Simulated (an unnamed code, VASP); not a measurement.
**One calculation of LaO4, two programs**

```
CELL_PARAMETERS angstrom
3.92844 0.00000 0.00000
0.00000 3.92844 0.00000
0.00000 0.00000 4.63486
ATOMIC_POSITIONS crystal
La 0.50000 0.50000 0.00000
O 0.50000 0.50000 0.34139
O 0.50000 0.50000 0.65861
O 0.00000 0.50000 0.63113
O 0.50000 0.00000 0.36887
```

Alike in both runs: task single point; functional PBE; k mesh 4 × 4 × 4; occupations gaussian, width 0.1 eV; no spin polarisation.

```csv
,VASP,unnamed code
version,VASP 6.6.1,unnamed code
potentials or method,"VASP PAW PBE potentials, release 64 (La, O)","scalar-relativistic, plane waves, PAW"
plane-wave cutoff (eV),520,420
valence electrons in the cell,35,35
```

The unnamed code gave:

```
gap on the k mesh at the Fermi level (eV) : none
rms of the force components (eV/Å)        : 4.065
```

Question: Estimate VASP's values.

Answer: gap on the k mesh at the Fermi level (eV): none; rms of the force components (eV/Å): 4.189.

Atom by atom the forces differ by 0.126 eV/Å (rms over components). A gap of «none» marks a metal or a gap that the smearing closes.

The k mesh is coarse, so the values compare programs but aren't converged. Neither program's run includes spin-orbit coupling.

Time and hardware:

|  | VASP | unnamed code |
| --- | --- | --- |
| wall time | not given | 3.3 s |
| run on | 1 core | 1 thread |
| processor | Intel Xeon 8259CL | AMD EPYC 7R43 (Zen 3) |
| launch command | `mpirun -np 1 vasp_std > vasp.out` | `dft run input.yaml --threads 1 --pin off --max-ram 2560MiB --backend cpu --events-out ev --progress --plain --runs-dir out` |

Each time is that of a single run on a host shared with other jobs, which can slow it. A run may also have computed things that aren't shown. The unnamed code was a development build. These times show the scale of the cost.
